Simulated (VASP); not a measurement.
# V (R-3m) in VASP: a series of runs

The runs below take V through electric field gradients, with PBE.

Program: VASP 6.6.1. These are calculated values, not measurements. Logs are shortened: lines on timing, memory, paths and dates and some standing lists are left out, and cuts for length are marked.

### Step 1. The cell of the first run

The structure is trigonal, space group R-3m (No. 166). The conventional cell has a = 3.446 Å, b = 3.446 Å, c = 4.284 Å, α = 90.00°, β = 90.00°, γ = 120.00°. Within 3.2 Å of V (site symmetry -3m) lie 6 V at 2.45 Å.

This isn't the form of V at room conditions, which is bcc.

### Step 2. Electric field gradients, PBE, collinear spin, ferromagnetic start (equal xy, yz and zx shear strains of +1 %)

The input, INCAR:

```
SYSTEM = V
ALGO     = Normal         ! electronic algorithm
EDIFF    = 1E-8           ! SCF threshold, eV
ENCUT    = 520            ! plane-wave cutoff, eV
GGA      = PE             ! functional
ISIF     = 2              ! what is computed and relaxed
ISMEAR   = -1             ! smearing method
ISPIN    = 2              ! spin polarisation
LASPH    = .True.         ! aspherical terms in the spheres
LCHARG   = .False.        ! write CHGCAR
LEFG     = .True.       
LMAXMIX  = 4              ! l up to which the mixer works
LORBIT   = 11             ! projections on sites
LREAL    = .False.        ! projectors in reciprocal space
LWAVE    = .False.        ! write WAVECAR
MAGMOM   = 1.5            ! initial moments
NBANDS   = 16             ! bands
NELM     = 150            ! most SCF steps
PREC     = Accurate       ! precision mode
SIGMA    = 0.08           ! smearing width, eV
```

The input, KPOINTS:

```
k-points
0
Gamma
  14 14 14
  0 0 0
```

The input, POSCAR:

```
V
1.0
    2.4487986509      0.0122439932      0.0122439932
    0.0122439932      2.4487986509      0.0122439932
    0.0122439932      0.0122439932      2.4487986509
V
1
Direct
    0.0000000000      0.0000000000      0.0000000000
```

Potentials or basis: VASP PAW PBE potentials, release 64 (V_sv).

Run with:

```
$ cat potpaw_PBE.64/V_sv/POTCAR > POTCAR
$ mpirun -np 1 vasp_std > vasp.out
```

OUTCAR:

```text
SYSTEM = V
   EDIFF = 1E-8
   ENCUT = 520
   GGA = PE
   ISIF = 2
   ISMEAR = -1
   ISPIN = 2
   LASPH = .True.
   LORBIT = 11
   LREAL = .False.
   NELM = 150
   PREC = Accurate

 ion  position               nearest neighbor table
   1  0.000  0.000  0.000-

  LATTYP: Found a trigonal (rhomboedric) cell.
 ALAT       =     2.4488598701
 COS(alpha) =     0.0100244987

  Lattice vectors:

 A1 = (   2.4487986509,   0.0122439932,   0.0122439932)
 A2 = (   0.0122439932,   2.4487986509,   0.0122439932)
 A3 = (   0.0122439932,   0.0122439932,   2.4487986509)

Analysis of symmetry for initial positions (statically):
=====================================================================
 Subroutine PRICEL returns:
 Original cell was already a primitive cell.

 Routine SETGRP: Setting up the symmetry group for a
 trigonal (rhombohedral) supercell.

 Subroutine GETGRP returns: Found 12 space group operations
 (whereof 12 operations were pure point group operations)
 out of a pool of 12 trial point group operations.

The static configuration has the point symmetry D_3d.

Analysis of symmetry for dynamics (positions and initial velocities):
=====================================================================
 Subroutine PRICEL returns:
 Original cell was already a primitive cell.

 Routine SETGRP: Setting up the symmetry group for a
 trigonal (rhombohedral) supercell.

 Subroutine GETGRP returns: Found 12 space group operations
 (whereof 12 operations were pure point group operations)
 out of a pool of 12 trial point group operations.

The dynamic configuration has the point symmetry D_3d.

Analysis of structural, dynamic, and magnetic symmetry:
=====================================================================
 Subroutine PRICEL returns:
 Original cell was already a primitive cell.

 Routine SETGRP: Setting up the symmetry group for a
 trigonal (rhombohedral) supercell.

 Subroutine GETGRP returns: Found 12 space group operations
 (whereof 12 operations were pure point group operations)
 out of a pool of 12 trial point group operations.

The overall configuration has the point symmetry D_3d.

 Subroutine INISYM returns: Found 12 space group operations
 (whereof 12 operations are pure point group operations),
 and found     1 'primitive' translations

----------------------------------------------------------------------------------------

                                     Primitive cell

  volume of cell :      14.6834

  direct lattice vectors                    reciprocal lattice vectors
     2.448798651  0.012243993  0.012243993     0.408383823 -0.002031760 -0.002031760
     0.012243993  2.448798651  0.012243993    -0.002031760  0.408383823 -0.002031760
     0.012243993  0.012243993  2.448798651    -0.002031760 -0.002031760  0.408383823

  length of vectors
     2.448859870  2.448859870  2.448859870     0.408393931  0.408393931  0.408393931

  position of ions in fractional coordinates (direct lattice)
     0.000000000  0.000000000  0.000000000

  ion indices of the primitive-cell ions
   primitive index   ion index
                 1           1

----------------------------------------------------------------------------------------

 KPOINTS: k-points

Automatic generation of k-mesh.
 Grid dimensions read from file:
 generate k-points for:   14   14   14

 Generating k-lattice:

  Cartesian coordinates                     Fractional coordinates (reciprocal lattice)
     0.029170273 -0.000145126 -0.000145126     0.071428571  0.000000000  0.000000000
    -0.000145126  0.029170273 -0.000145126     0.000000000  0.071428571  0.000000000
    -0.000145126 -0.000145126  0.029170273     0.000000000  0.000000000  0.071428571

  Length of vectors
     0.029170995  0.029170995  0.029170995

[... 45 lines left out ...]
   ISTART =      0    job   : 0-new  1-cont  2-samecut
   ICHARG =      2    charge: 1-file 2-atom 10-const
   ISPIN  =      2    spin polarized calculation?
   LNONCOLLINEAR =      F non collinear calculations
   LSORBIT =      F    spin-orbit coupling
   LASPH  =      T    aspherical Exc in radial PAW
   ENCUT  =  520.0 eV  38.22 Ry    6.18 a.u.   4.55  4.55  4.55*2*pi/ulx,y,z
   NELM   =    150;   NELMIN=  2; NELMDL= -5     # of ELM steps
   EDIFF  = 0.1E-07   stopping-criterion for ELM
   LREAL  =      F    real-space projection
   EDIFFG = 0.1E-06   stopping-criterion for IOM
   NSW    =      0    number of steps for IOM
   IBRION =     -1    ionic relax: 0-MD 1-quasi-New 2-CG
   NFREE  =      0    steps in history (QN), initial steepest desc. (CG)
   ISIF   =      2    stress and relaxation
   ISYM   =      2    0-nonsym 1-usesym 2-fastsym
   POTIM  = 0.5000    time-step for ionic-motion
   TEBEG  =    0.0;   TEEND  =   0.0 temperature during run
   PSTRESS=    0.0 pullay stress
   NELECT =      13.0000    total number of electrons
   NUPDOWN=      -1.0000    fix difference up-down
   EMIN   =  10.00;   EMAX   =-10.00  energy-range for DOS
   EFERMI =   0.00;   METHOD = LEGACY
   ISMEAR =    -1;   SIGMA  =   0.08  broadening in eV -4-tet -1-fermi 0-gaus
   EFERMI_NEDOS =   21; number of points for ismear=-14 and -15
   IALGO  =     38    algorithm
   IMIX   =      4    mixing-type and parameters
     AMIX     =   0.40;   BMIX     =  1.00
     AMIX_MAG =   1.60;   BMIX_MAG =  1.00
  volume/ion in A,a.u.               =      14.68        99.09
  Fermi-wavevector in a.u.,A,eV,Ry     =   1.571980  2.970612 33.621645  2.471121
  Thomas-Fermi vector in A             =   2.673483
   LORBIT       =     11    0 simple, 1 ext, 2 COOP (PROOUT), +10 PAW based schemes
   GGA     = PE    functional components
   LHFCALC =     F    Hartree Fock is set to
   AEXX    =    0.0000 exact exchange contribution
   IVDW    =     0    specifies the selected vdW correction
   LEPSILON=     F    determine dielectric tensor
   LRPA    =     F    only Hartree local field effects (RPA)
 spin polarized calculation
  energy-cutoff  :      520.00
  volume of cell :       14.68
 maximum number of plane-waves:       410
   NGX =  9   NGY =  9   NGZ =  9

 number of electron      12.9999979 magnetization       0.0000148

 Free energy of the ion-electron system (eV)
  ---------------------------------------------------
  ext. energy  EPLUGINS =         0.00000000
  ---------------------------------------------------
  free energy    TOTEN  =        -8.15402111 eV

  energy without entropy =       -8.11644299  energy(sigma->0) =       -8.13523205

 E-fermi :   8.8545     XC(G=0): -12.3263

 val. band max:        8.8461557104   @ k =   0.4286   0.2143   0.2143
 cond. band min:       8.8547475216   @ k =  -0.4286   0.5000   0.1429
 fundamental gap:      0.0085918112
 Fermi energy:         8.8545280673

 spin component 1

 k-point     1 :       0.0000    0.0000    0.0000
  band No.  band energies     occupation
      1     -55.0282      1.00000
      2     -28.2871      1.00000
      3     -28.2871      1.00000
      4     -28.2703      1.00000
      5       2.4899      1.00000
      6       6.7087      1.00000
[... 435 lines left out ...]
      5       5.0149      1.00000
      6       7.4662      1.00000
[... 8 lines left out ...]
     15      35.2445      0.00000
     16      38.5292      0.00000

 [... further k-points ...]

 spin component 2

 k-point     1 :       0.0000    0.0000    0.0000
  band No.  band energies     occupation
      1     -55.0282      1.00000
      2     -28.2871      1.00000
      3     -28.2871      1.00000
      4     -28.2703      1.00000
      5       2.4899      1.00000
      6       6.7087      1.00000
[... 435 lines left out ...]
      5       5.0149      1.00000
      6       7.4662      1.00000
[... 8 lines left out ...]
     15      35.2445      0.00000
     16      38.5292      0.00000

 [... further k-points ...]

------------------------ aborting loop because EDIFF is reached ----------------------------------------

  FORCE on cell =-STRESS in cart. coord.  units (eV):
  Direction    XX          YY          ZZ          XY          YZ          ZX
  --------------------------------------------------------------------------------------
  -------------------------------------------------------------------------------------
  Total        0.0280278      0.0280278      0.0280278      0.1213187      0.1213187      0.1213187
  in kB        3.0582440      3.0582440      3.0582440     13.2376699     13.2376699     13.2376699
  external PRESSURE =       3.0582440 kB  Pullay stress =       0.0000000 kB

 VOLUME and BASIS-vectors are now :
 -----------------------------------------------------------------------------
  energy-cutoff  :      520.00
  volume of cell :       14.68
      direct lattice vectors                 reciprocal lattice vectors
     2.448798651  0.012243993  0.012243993     0.408383823 -0.002031760 -0.002031760
     0.012243993  2.448798651  0.012243993    -0.002031760  0.408383823 -0.002031760
     0.012243993  0.012243993  2.448798651    -0.002031760 -0.002031760  0.408383823

 POSITION                                       TOTAL-FORCE (eV/Angst)
 -----------------------------------------------------------------------------------
      0.00000      0.00000      0.00000        -0.000000      0.000000      0.000000
 -----------------------------------------------------------------------------------
    total drift:                                0.000000      0.000000      0.000000

  FREE ENERGIE OF THE ION-ELECTRON SYSTEM (eV)
  ---------------------------------------------------
  free  energy   TOTEN  =        -8.1540211145 eV

  energy  without entropy=       -8.1164429920  energy(sigma->0) =       -8.13523205

 Electric field gradients (V/A^2)
---------------------------------------------------------------------
 ion       V_xx      V_yy      V_zz      V_xy      V_xz      V_yz
---------------------------------------------------------------------
   1      -0.000    -0.000    -0.000    -0.100    -0.100    -0.100
---------------------------------------------------------------------

 Electric field gradients after diagonalization (V/A^2)
 (convention: |V_zz| > |V_xx| > |V_yy|)
----------------------------------------------------------------------
 ion       V_xx      V_yy      V_zz     asymmetry (V_yy - V_xx)/ V_zz
----------------------------------------------------------------------
   1       0.100     0.100    -0.200       0.000
----------------------------------------------------------------------

           NMR quadrupolar parameters

 Cq : quadrupolar parameter    Cq=e*Q*V_zz/h
 eta: asymmetry parameters     (V_yy - V_xx)/ V_zz
 Q  : nuclear electric quadrupole moment in mb (millibarn)
----------------------------------------------------------------------
 ion       Cq(MHz)       eta       Q (mb)
----------------------------------------------------------------------
   1      -0.000       0.000       1.000
----------------------------------------------------------------------

 total charge

# of ion       s       p       d       tot
------------------------------------------
    1        2.350   6.161   3.214  11.726

 magnetization (x)

# of ion       s       p       d       tot
------------------------------------------
    1        0.000   0.000   0.000   0.000
```

It took 86 s on 1 thread of Intel Xeon Platinum 8259CL at 2.50GHz (Skylake/Cascade Lake), shared host; peak memory 0.2 GiB.

Results:

| Property | Result |
| --- | --- |
| Free energy | -8.1540 eV |
| Pressure | 0.3 GPa |
| Net moment | 0.00 μB per cell |
| Largest electric field gradient by atom | V -0.20 V/Å² |
| Valence electrons inside the program's atomic spheres | V 11.73 |

Stress tensor (GPa, compression positive):
```
0.31 1.32 1.32
1.32 0.31 1.32
1.32 1.32 0.31
```

Caveat: the cell differs from its parent crystal (equal xy, yz and zx shear strains of +1 %); without QUAD_EFG the Cq values of the log hold for a quadrupole moment of 1 mb, not for the nuclei.

### Step 3. Electric field gradients, PBE, collinear spin, ferromagnetic start (equal xy, yz and zx shear strains of +1 %)

The input, INCAR:

```
PREC = Accurate
ENCUT = 520
EDIFF = 1E-8
ISMEAR = -1
SIGMA = 0.08
LREAL = False
LASPH = True
NELM = 150
ALGO = Normal
ISIF = 2
LWAVE = False
LCHARG = False
ISPIN = 2
MAGMOM = 1.5
LORBIT = 11
LMAXMIX = 4
GGA = PE
LEFG = True
NBANDS = 16
```

The input, KPOINTS:

```
regular mesh
0
Gamma
  14 14 14
```

POSCAR is that of step 2.

Potentials or basis: VASP PAW PBE potentials, release 64 (V_sv).

Run with:

```
$ cat potpaw_PBE.64/V_sv/POTCAR > POTCAR
$ mpirun -np 1 vasp_std > vasp.out
```

OUTCAR:

```text
PREC = Accurate
   ENCUT = 520
   EDIFF = 1E-8
   ISMEAR = -1
   LREAL = False
   LASPH = True
   NELM = 150
   ISIF = 2
   ISPIN = 2
   LORBIT = 11
   GGA = PE

 ion  position               nearest neighbor table
   1  0.000  0.000  0.000-

  LATTYP: Found a trigonal (rhomboedric) cell.
 ALAT       =     2.4488598701
 COS(alpha) =     0.0100244987

  Lattice vectors:

 A1 = (   2.4487986509,   0.0122439932,   0.0122439932)
 A2 = (   0.0122439932,   2.4487986509,   0.0122439932)
 A3 = (   0.0122439932,   0.0122439932,   2.4487986509)

Analysis of symmetry for initial positions (statically):
=====================================================================
 Subroutine PRICEL returns:
 Original cell was already a primitive cell.

 Routine SETGRP: Setting up the symmetry group for a
 trigonal (rhombohedral) supercell.

 Subroutine GETGRP returns: Found 12 space group operations
 (whereof 12 operations were pure point group operations)
 out of a pool of 12 trial point group operations.

The static configuration has the point symmetry D_3d.

Analysis of symmetry for dynamics (positions and initial velocities):
=====================================================================
 Subroutine PRICEL returns:
 Original cell was already a primitive cell.

 Routine SETGRP: Setting up the symmetry group for a
 trigonal (rhombohedral) supercell.

 Subroutine GETGRP returns: Found 12 space group operations
 (whereof 12 operations were pure point group operations)
 out of a pool of 12 trial point group operations.

[... 631 lines left out ...]
      2     -28.2871      1.00000
      3     -28.2871      1.00000
      4     -28.2703      1.00000
      5       2.4899      1.00000
      6       6.7087      1.00000
[... 435 lines left out ...]
      5       5.0149      1.00000
      6       7.4662      1.00000
[... 8 lines left out ...]
     15      35.2445      0.00000
     16      38.5292      0.00000

 [... further k-points ...]

------------------------ aborting loop because EDIFF is reached ----------------------------------------

  FORCE on cell =-STRESS in cart. coord.  units (eV):
  Direction    XX          YY          ZZ          XY          YZ          ZX
  --------------------------------------------------------------------------------------
  -------------------------------------------------------------------------------------
  Total        0.0280278      0.0280278      0.0280278      0.1213187      0.1213187      0.1213187
  in kB        3.0582440      3.0582440      3.0582440     13.2376699     13.2376699     13.2376699
  external PRESSURE =       3.0582440 kB  Pullay stress =       0.0000000 kB

 VOLUME and BASIS-vectors are now :
 -----------------------------------------------------------------------------
  energy-cutoff  :      520.00
  volume of cell :       14.68
      direct lattice vectors                 reciprocal lattice vectors
     2.448798651  0.012243993  0.012243993     0.408383823 -0.002031760 -0.002031760
     0.012243993  2.448798651  0.012243993    -0.002031760  0.408383823 -0.002031760
     0.012243993  0.012243993  2.448798651    -0.002031760 -0.002031760  0.408383823

 POSITION                                       TOTAL-FORCE (eV/Angst)
 -----------------------------------------------------------------------------------
      0.00000      0.00000      0.00000        -0.000000      0.000000      0.000000
 -----------------------------------------------------------------------------------
    total drift:                                0.000000      0.000000      0.000000

  FREE ENERGIE OF THE ION-ELECTRON SYSTEM (eV)
  ---------------------------------------------------
  free  energy   TOTEN  =        -8.1540211145 eV

  energy  without entropy=       -8.1164429920  energy(sigma->0) =       -8.13523205

 Electric field gradients (V/A^2)
---------------------------------------------------------------------
 ion       V_xx      V_yy      V_zz      V_xy      V_xz      V_yz
---------------------------------------------------------------------
   1      -0.000    -0.000    -0.000    -0.100    -0.100    -0.100
---------------------------------------------------------------------

 Electric field gradients after diagonalization (V/A^2)
 (convention: |V_zz| > |V_xx| > |V_yy|)
----------------------------------------------------------------------
 ion       V_xx      V_yy      V_zz     asymmetry (V_yy - V_xx)/ V_zz
----------------------------------------------------------------------
   1       0.100     0.100    -0.200       0.000
----------------------------------------------------------------------

           NMR quadrupolar parameters

 Cq : quadrupolar parameter    Cq=e*Q*V_zz/h
 eta: asymmetry parameters     (V_yy - V_xx)/ V_zz
 Q  : nuclear electric quadrupole moment in mb (millibarn)
----------------------------------------------------------------------
 ion       Cq(MHz)       eta       Q (mb)
----------------------------------------------------------------------
   1      -0.000       0.000       1.000
----------------------------------------------------------------------

 total charge

# of ion       s       p       d       tot
------------------------------------------
    1        2.350   6.161   3.214  11.726

 magnetization (x)

# of ion       s       p       d       tot
------------------------------------------
    1        0.000   0.000   0.000   0.000
```

OSZICAR:

```text
N       E                     dE             d eps       ncg     rms          rms(c)
DAV:   1     0.968234037478E+02    0.96823E+02   -0.65274E+03 18616   0.881E+02
DAV:   2    -0.712950794141E+01   -0.10395E+03   -0.99486E+02 20120   0.270E+02
DAV:   3    -0.875308519904E+01   -0.16236E+01   -0.16212E+01 20968   0.371E+01
DAV:   4    -0.875994547615E+01   -0.68603E-02   -0.68601E-02 20880   0.253E+00
DAV:   5    -0.876001009052E+01   -0.64614E-04   -0.64614E-04 21184   0.230E-01    0.172E+01
DAV:   6    -0.813512523636E+01    0.62488E+00   -0.14628E+00 20408   0.173E+01    0.306E+00
DAV:   7    -0.815000151281E+01   -0.14876E-01   -0.61295E-02 19416   0.247E+00    0.219E+00
DAV:   8    -0.815410402196E+01   -0.41025E-02   -0.39665E-03 20184   0.726E-01    0.106E+00
DAV:   9    -0.815354464840E+01    0.55937E-03   -0.19525E-03 20840   0.467E-01    0.230E-01
DAV:  10    -0.815402265492E+01   -0.47801E-03   -0.54458E-04 19512   0.238E-01    0.405E-02
DAV:  11    -0.815401939061E+01    0.32643E-05   -0.32319E-05 21144   0.577E-02    0.172E-02
DAV:  12    -0.815402097586E+01   -0.15852E-05   -0.51302E-06 19552   0.225E-02    0.298E-03
DAV:  13    -0.815402103149E+01   -0.55630E-07   -0.15723E-07 20976   0.400E-03    0.161E-03
DAV:  14    -0.815402108145E+01   -0.49957E-07   -0.18555E-08 20064   0.107E-03    0.858E-04
DAV:  15    -0.815402110988E+01   -0.28434E-07   -0.39398E-09 11024   0.572E-04    0.184E-04
DAV:  16    -0.815402111449E+01   -0.46041E-08   -0.96899E-10 10120   0.279E-04
   1 F= -.81540211E+01 E0= -.81352321E+01  d E =-.375781E-01  mag=     0.0000
```

Run time: 85 s. Hardware: 1 thread of Intel Xeon Platinum 8259CL at 2.50GHz (Skylake/Cascade Lake), shared host; peak memory 0.2 GiB.

Results:

```
Free energy                                           : -8.1540 eV
Pressure                                              : 0.3 GPa
Net moment                                            : 0.00 μB per cell
Largest electric field gradient by atom               : V -0.20 V/Å²
Valence electrons inside the program's atomic spheres : V 11.73
```

Caveat: the cell differs from its parent crystal (equal xy, yz and zx shear strains of +1 %); without QUAD_EFG the Cq values of the log hold for a quadrupole moment of 1 mb, not for the nuclei.
